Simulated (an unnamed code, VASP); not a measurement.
**One calculation of P, two programs**

Contents of INCAR:

```
  ALGO = Normal
  EDIFF = 1E-6
  ENCUT = 520
  GGA = PE
  ISIF = 2
  ISMEAR = -1
  LASPH = T
  LCHARG = T
  LELF = T
  LREAL = F
  LVHAR = T
  LWAVE = F
  NBANDS = 12
  NELM = 100
  PREC = Accurate
  SIGMA = 0.1
```

File KPOINTS:

```
k-points
0
Gamma
  18 18 18
```

File POSCAR:

```
P
1.0
   -2.1367224148      2.1367224148      1.1210232226
    2.1367224148     -2.1367224148      1.1210232226
    2.1367224148      2.1367224148     -1.1210232226
P
2
Direct
   -0.3750000000     -0.1250000000     -0.2500000000
    0.3750000000      0.1250000000      0.2500000000
```

Input for the unnamed code:

```yaml
crystal:
  lattice:
    - [-2.1367224148, 2.1367224148, 1.1210232226]
    - [2.1367224148, -2.1367224148, 1.1210232226]
    - [2.1367224148, 2.1367224148, -1.1210232226]
  atoms:
    - { symbol: P, position: [-0.375, -0.125, -0.25] }
    - { symbol: P, position: [0.375, 0.125, 0.25] }
kpoints:
  mp_grid: { grid: [18, 18, 18] }
scf:
  occupations: { method: fermi_dirac, width: 0.1 }
hamiltonian:
  xc: pbe
  pseudopotentials: { kind: all_electron, lapw: { basis_error: 0.001 } }
output:
  forces: true
  stress: true
  eigenvalues: true
  populations: true
```

Change from the starting cell: volume scaled by 0.68, LAPW.

Alike in both runs: task single point; functional PBE; k mesh 18 × 18 × 18; occupations fermi-dirac, width 0.1 eV; no spin polarisation.

|  | VASP | unnamed code |
| --- | --- | --- |
| version | VASP 6.6.1 | unnamed code |
| potentials or method | VASP PAW PBE potentials, release 64 (P), cutoff 520 eV | all-electron LAPW, scalar-relativistic |

```tsv
	VASP	unnamed code	unnamed code less VASP
pressure (GPa)	68.3	69.5	+1.17
traceless stress, the component that is largest in VASP (GPa)	-0.02	0.12	+0.141
```

Both programs put the cell under a high pressure, so it lies far from rest at this level. The unnamed code ran all-electron here, and VASP with PAW potentials.

Noted on VASP's run: the cell as given lies far from equilibrium.

Cost of the runs:

|  | unnamed code | VASP |
| --- | --- | --- |
| wall time | 19 s | not given |
| run on | 1 thread | 1 core |
| processor | Intel Xeon 6975P-C (Granite Rapids) | Intel Xeon 8259CL |
| launch command | `dft run input.yaml --threads 1 --pin off --max-ram 2048MiB --backend cpu --events-out ev --progress --plain --runs-dir out` | `mpirun -np 1 vasp_std > vasp.out` |

Each run was timed once on a shared host, so it is rough. A run may also have computed things that aren't shown. The unnamed code was a development build. These times show the scale of the cost.
